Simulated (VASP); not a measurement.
# TaO2 in VASP: relaxation of the atoms with PBE+D3(BJ)

Aim: the relaxation of the atoms of TaO2 with PBE+D3(BJ).

Program: VASP 6.6.1. These are calculated values, not measurements. Logs are shortened: lines on timing, memory, paths and dates and some standing lists are left out, and cuts for length are marked.

## 1. The cell of the first run

The cell holds a slab with vacuum, 3 atoms: a = 2.848 Å, b = 2.848 Å, c = 32.000 Å, α = 90.00°, β = 90.00°, γ = 120.00°.

## 2. Relaxation of the atoms, PBE+D3(BJ) (biaxial strain -0.040)

The input, INCAR:

```
PREC     = Accurate       # precision mode
ENCUT    = 520            # plane-wave cutoff, eV
EDIFF    = 1E-7           # SCF threshold, eV
ISMEAR   = 0              # smearing method
SIGMA    = 0.1            # smearing width, eV
LREAL    = F              # projectors in reciprocal space
LASPH    = T              # aspherical terms in the spheres
NELM     = 120            # most SCF steps
ALGO     = Normal         # electronic algorithm
ISIF     = 2              # what is computed and relaxed
LWAVE    = F              # write WAVECAR
LCHARG   = F              # write CHGCAR
LDIPOL   = T            
IDIPOL   = 3            
DIPOL    = 0.5 0.5 0.500
GGA      = PE             # functional
IVDW     = 12             # dispersion correction
IBRION   = 2              # ionic algorithm
NSW      = 60             # ionic steps
EDIFFG   = -0.01          # ionic threshold
GGA_COMPAT= F            
NELMIN   = 4            
NELMDL   = -8
```

The input, KPOINTS:

```
regular mesh
0
Gamma
  18 18 1
```

The input, POSCAR:

```
TaO2
1.0
    2.8476147398      0.0000000000      0.0000000000
   -1.4238073699      2.4661067049      0.0000000000
    0.0000000000      0.0000000000     32.0000000000
Ta O
1 2
Direct
    0.0000000000      0.0000000000      0.5000000000
    0.3333333333      0.6666666667      0.5369725506
    0.3333333333      0.6666666667      0.4630274494
```

Potentials or basis: VASP PAW PBE potentials, release 64 (Ta_pv, O).

On the command line:

```sh
$ cat potpaw_PBE.64/Ta_pv/POTCAR potpaw_PBE.64/O/POTCAR > POTCAR
$ mpirun -np 1 vasp_std > vasp.out
```

OUTCAR:

```text
PREC = Accurate
   ENCUT = 520
   EDIFF = 1E-7
   ISMEAR = 0
   LREAL = F
   LASPH = T
   NELM = 120
   ISIF = 2
   GGA = PE
   IVDW = 12
   IBRION = 2
   NSW = 60
   EDIFFG = -0.01
   NELMIN = 4
   NELMDL = -8
 IVDW          = 12

 ion  position               nearest neighbor table
   1  0.000  0.000  0.500-   2 2.03   3 2.03   2 2.03   3 2.03   2 2.03   3 2.03
   2  0.333  0.667  0.537-   1 2.03   1 2.03   1 2.03
   3  0.333  0.667  0.463-   1 2.03   1 2.03   1 2.03

  LATTYP: Found a hexagonal cell.
 ALAT       =     2.8476147398
 C/A-ratio  =    11.2374751938

  Lattice vectors:

 A1 = (   2.8476147398,   0.0000000000,   0.0000000000)
 A2 = (  -1.4238073699,   2.4661067049,   0.0000000000)
 A3 = (   0.0000000000,   0.0000000000,  32.0000000000)

Analysis of symmetry for initial positions (statically):
=====================================================================
 Subroutine PRICEL returns:
 Original cell was already a primitive cell.

 Routine SETGRP: Setting up the symmetry group for a
 hexagonal supercell.

 Subroutine GETGRP returns: Found 12 space group operations
 (whereof 12 operations were pure point group operations)
 out of a pool of 24 trial point group operations.

The static configuration has the point symmetry D_3h.

Analysis of symmetry for dynamics (positions and initial velocities):
=====================================================================
 Subroutine PRICEL returns:
 Original cell was already a primitive cell.

 Routine SETGRP: Setting up the symmetry group for a
 hexagonal supercell.

 Subroutine GETGRP returns: Found 12 space group operations
 (whereof 12 operations were pure point group operations)
 out of a pool of 24 trial point group operations.

The dynamic configuration has the point symmetry D_3h.

 Subroutine INISYM returns: Found 12 space group operations
 (whereof 12 operations are pure point group operations),
 and found     1 'primitive' translations

----------------------------------------------------------------------------------------

                                     Primitive cell

  volume of cell :     224.7207

  direct lattice vectors                    reciprocal lattice vectors
     2.847614740  0.000000000  0.000000000     0.351171100  0.202748729  0.000000000
    -1.423807370  2.466106705  0.000000000     0.000000000  0.405497458  0.000000000
     0.000000000  0.000000000 32.000000000     0.000000000  0.000000000  0.031250000

  length of vectors
     2.847614740  2.847614740 32.000000000     0.405497458  0.405497458  0.031250000

  position of ions in fractional coordinates (direct lattice)
     0.000000000  0.000000000  0.500000000
     0.333333333  0.666666667  0.536972551
     0.333333333  0.666666667  0.463027449

  ion indices of the primitive-cell ions
   primitive index   ion index
                 1           1
                 2           2
                 3           3

----------------------------------------------------------------------------------------

 KPOINTS: regular mesh

Automatic generation of k-mesh.
 Grid dimensions read from file:
 generate k-points for:   18   18    1

 Generating k-lattice:

  Cartesian coordinates                     Fractional coordinates (reciprocal lattice)
     0.019509506  0.011263818  0.000000000     0.055555556  0.000000000  0.000000000
     0.000000000  0.022527637  0.000000000     0.000000000  0.055555556  0.000000000
     0.000000000  0.000000000  0.031250000     0.000000000  0.000000000  1.000000000

  Length of vectors
     0.022527637  0.022527637  0.031250000

  Shift w.r.t. Gamma in fractional coordinates (k-lattice)
     0.000000000  0.000000000  0.000000000

 Subroutine IBZKPT returns following result:
 ===========================================

 Found     37 irreducible k-points:

 Following reciprocal coordinates:
            Coordinates               Weight
  0.000000  0.000000  0.000000      1.000000
  0.055556  0.000000  0.000000      6.000000
  0.111111  0.000000  0.000000      6.000000
  0.166667  0.000000  0.000000      6.000000
  0.222222  0.000000  0.000000      6.000000
  0.277778  0.000000  0.000000      6.000000
[... 16 lines left out ...]
  0.333333  0.111111  0.000000     12.000000
  0.388889  0.111111  0.000000     12.000000
 [... further k-points ...]
   k-points           NKPTS =     37   k-points in BZ     NKDIM =     37   number of bands    NBANDS=     15
   number of dos      NEDOS =    301   number of ions     NIONS =      3
   total plane-waves  NPLWV = 138240
   dimension x,y,z NGX =    24 NGY =   24 NGZ =  240
   dimension x,y,z NGXF=    48 NGYF=   48 NGZF=  480
   ions per type =               1   2
   NGX,Y,Z   is equivalent  to a cutoff of  14.01, 14.01, 12.47 a.u.
   NGXF,Y,Z  is equivalent  to a cutoff of  28.02, 28.02, 24.94 a.u.
 SYSTEM =  unknown system
   PREC   = accura    normal or accurate (medium, high low for compatibility)
   ISTART =      0    job   : 0-new  1-cont  2-samecut
   ICHARG =      2    charge: 1-file 2-atom 10-const
   ISPIN  =      1    spin polarized calculation?
   LNONCOLLINEAR =      F non collinear calculations
   LSORBIT =      F    spin-orbit coupling
   LASPH  =      T    aspherical Exc in radial PAW
   ENCUT  =  520.0 eV  38.22 Ry    6.18 a.u.   5.29  5.29 59.50*2*pi/ulx,y,z
   NELM   =    120;   NELMIN=  4; NELMDL= -8     # of ELM steps
   EDIFF  = 0.1E-06   stopping-criterion for ELM
   LREAL  =      F    real-space projection
   EDIFFG = -.1E-01   stopping-criterion for IOM
   NSW    =     60    number of steps for IOM
   IBRION =      2    ionic relax: 0-MD 1-quasi-New 2-CG
   NFREE  =      1    steps in history (QN), initial steepest desc. (CG)
   ISIF   =      2    stress and relaxation
   ISYM   =      2    0-nonsym 1-usesym 2-fastsym
   POTIM  = 0.5000    time-step for ionic-motion
   TEBEG  =    0.0;   TEEND  =   0.0 temperature during run
   PSTRESS=    0.0 pullay stress
   NELECT =      23.0000    total number of electrons
   NUPDOWN=      -1.0000    fix difference up-down
   EMIN   =  10.00;   EMAX   =-10.00  energy-range for DOS
   EFERMI =   0.00;   METHOD = LEGACY
   ISMEAR =     0;   SIGMA  =   0.10  broadening in eV -4-tet -1-fermi 0-gaus
   EFERMI_NEDOS =   21; number of points for ismear=-14 and -15
   IALGO  =     38    algorithm
   IMIX   =      4    mixing-type and parameters
     AMIX     =   0.40;   BMIX     =  1.00
     AMIX_MAG =   1.60;   BMIX_MAG =  1.00
  volume/ion in A,a.u.               =      74.91       505.50
  Fermi-wavevector in a.u.,A,eV,Ry     =   0.765778  1.447111  7.978681  0.586416
  Thomas-Fermi vector in A             =   1.865973
   LORBIT       =      0    0 simple, 1 ext, 2 COOP (PROOUT), +10 PAW based schemes
   GGA     = PE    functional components
   LHFCALC =     F    Hartree Fock is set to
   AEXX    =    0.0000 exact exchange contribution
   IVDW    =    12    specifies the selected vdW correction
   LEPSILON=     F    determine dielectric tensor
   LRPA    =     F    only Hartree local field effects (RPA)
 conjugate gradient relaxation of ions
 non-spin polarized calculation
 Gauss-broadening in eV      SIGMA  =   0.10
  energy-cutoff  :      520.00
  volume of cell :      224.72
 maximum number of plane-waves:      6085
 NGX is ok and might be reduce to    24
   NGX = 11   NGY = 11   NGZ =119

--------------------------------------- Ionic step        1  -------------------------------------------

 number of electron      23.0000000 magnetization

 Free energy of the ion-electron system (eV)
  ---------------------------------------------------
  ext. energy  EPLUGINS =         0.00000000
  ---------------------------------------------------
  free energy    TOTEN  =       -28.29610057 eV

  energy without entropy =      -28.27966214  energy(sigma->0) =      -28.28788135

------------------------ aborting loop because EDIFF is reached ----------------------------------------

 Edisp (eV)   -0.46441

 E8    (eV) :    -0.2108

  FORCE on cell =-STRESS in cart. coord.  units (eV):
  Direction    XX          YY          ZZ          XY          YZ          ZX
  --------------------------------------------------------------------------------------
  -------------------------------------------------------------------------------------
  Total       7.23071     7.23071     2.71728     0.00000     0.00000    -0.00000
  in kB      51.55232    51.55232    19.37325     0.00000     0.00000    -0.00000
  external pressure =       40.83 kB  Pullay stress =        0.00 kB
[... 59 lines left out ...]
  FREE ENERGIE OF THE ION-ELECTRON SYSTEM (eV)
  ---------------------------------------------------
  free  energy   TOTEN  =       -28.8006303688 eV

  energy  without entropy=      -28.7864339783  energy(sigma->0) =      -28.79353217

 dipolmoment           0.000000      0.000000      0.000000 electrons x Angstroem

--------------------------------------- Ionic step        3  -------------------------------------------

 number of electron      23.0000006 magnetization

 dipolmoment           0.000000      0.000000     -0.000000 electrons x Angstroem

 Free energy of the ion-electron system (eV)
  ---------------------------------------------------
  ext. energy  EPLUGINS =         0.00000000
  ---------------------------------------------------
  free energy    TOTEN  =       -28.34519340 eV

  energy without entropy =      -28.33070751  energy(sigma->0) =      -28.33795046

 E-fermi :  -5.4296     XC(G=0):  -2.0442

 val. band max:       -5.4613027521   @ k =   0.3889   0.0000   0.0000
 cond. band min:      -5.4112325954   @ k =   0.3889   0.1667   0.0000
 fundamental gap:      0.0500701567
 Fermi energy:        -5.4296345009

 k-point     1 :       0.0000    0.0000    0.0000
  band No.  band energies     occupation
      1     -40.3361      2.00000
      2     -39.5717      2.00000
      3     -39.5717      2.00000
      4     -25.3861      2.00000
      5     -23.2088      2.00000
      6     -12.4040      2.00000
      7     -10.0956      2.00000
      8     -10.0956      2.00000
      9      -8.7540      2.00000
     10      -8.7540      2.00000
     11      -7.9312      2.00000
     12      -3.7678      0.00000
     13      -1.5774      0.00000
     14      -1.5774      0.00000
     15      -1.0577      0.00000
[... 397 lines left out ...]
 k-point    24 :       0.3889    0.1111    0.0000
  band No.  band energies     occupation
      1     -40.9636      2.00000
      2     -39.9893      2.00000
      3     -39.9689      2.00000
      4     -23.9084      2.00000
      5     -23.7640      2.00000
      6     -12.0511      2.00000
      7     -11.3296      2.00000
      8     -10.2574      2.00000
      9      -9.6229      2.00000
     10      -8.5753      2.00000
     11      -7.8306      2.00000
     12      -5.4077      0.75643
     13      -0.4067      0.00000
     14       0.4268      0.00000
     15       1.0770      0.00000

 [... further k-points ...]

------------------------ aborting loop because EDIFF is reached ----------------------------------------

 vacuum level on the upper side and lower side of the slab       (xc-potential included)        -0.063        -0.063

 Edisp (eV)   -0.46222

 E8    (eV) :    -0.2100

  FORCE on cell =-STRESS in cart. coord.  units (eV):
  Direction    XX          YY          ZZ          XY          YZ          ZX
  --------------------------------------------------------------------------------------
  -------------------------------------------------------------------------------------
  Total       6.05661     6.05661    -0.05539     0.00000    -0.00000    -0.00000
  in kB      43.18147    43.18147    -0.39489     0.00000    -0.00000    -0.00000
  external pressure =       28.66 kB  Pullay stress =        0.00 kB
[... 18 lines left out ...]
  FREE ENERGIE OF THE ION-ELECTRON SYSTEM (eV)
  ---------------------------------------------------
  free  energy   TOTEN  =       -28.8074087987 eV

  energy  without entropy=      -28.7929229032  energy(sigma->0) =      -28.80016585

 reached required accuracy - stopping structural energy minimisation

 vacuum level on the upper side and lower side of the slab         1.630         1.630
```

Run time: 19 min. Hardware: 1 thread of Intel Xeon 8259CL, shared host; peak memory 0.48 GiB.

What came out:

| Item | Value |
| --- | --- |
| Free energy | -28.8074 eV |
| Energy gained by relaxing | 15.6 meV/atom |
| Ionic steps | 3 |
| Dispersion energy per atom | -0.154 eV |

The path:
```
step  energy change (eV)  largest force (eV/Å)  pressure (GPa)
   1              0.0000                1.1707            4.08
   2             -0.0401                0.4255            2.42
   3             -0.0469                0.0004            2.87
```

Final structure:
```yaml
crystal:
  lattice:
    - [2.84761, 0.00000, 0.00000]
    - [-1.42381, 2.46611, 0.00000]
    - [0.00000, 0.00000, 32.00000]
  atoms:
    - { symbol: Ta, position: [0.00000, 0.00000, 0.50000] }
    - { symbol: O, position: [0.33333, 0.66667, 0.53824] }
    - { symbol: O, position: [0.33333, 0.66667, 0.46176] }
```

Caveat: the cell differs from its parent crystal (biaxial strain -0.040); spin-orbit coupling is left out, which moves the levels of the heavy elements; an odd number of electrons without spin polarisation forces a metal; a magnetic or distorted state may lie lower.
